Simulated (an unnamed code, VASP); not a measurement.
# One calculation of NbC, two programs

```
Nb C
1.0
     0.00000    2.21348    2.21348
     2.21348    0.00000    2.21348
     2.21348    2.21348    0.00000
Nb C
1 1
Direct
  0.00000 0.00000 0.00000
  0.50000 0.50000 0.50000
```

Alike in both runs: functional LDA; k mesh 11 × 11 × 11; no spin polarisation.

The unnamed code relaxed the structure, and its values are those at the end. VASP's run is a single point on that final structure, the one shown.

```csv
,VASP,unnamed code
version,VASP 6.6.1,unnamed code
potentials or method,"VASP PAW LDA potentials, release 64 (Nb_sv, C), cutoff 600 eV","plane waves, PAW"
occupations,"methfessel-paxton of order 1, width 0.1 eV",cold
valence electrons in the cell,17,17
```

VASP gave:

```
pressure (GPa) : -0.1
```

**Question.** Which values does the unnamed code return?

**Answer.** Pressure (GPa): 0.0.

LDA's correlation is that of Perdew and Zunger in VASP and of Perdew and Wang (1992) in the unnamed code.

How long it took:

- unnamed code: 4.6 s of wall time on 1 thread of an Arm Neoverse V1.

Each run was timed once on a shared host, so it is rough. The unnamed code's time covers its whole relaxation, of 5 steps. The unnamed code was a development build.
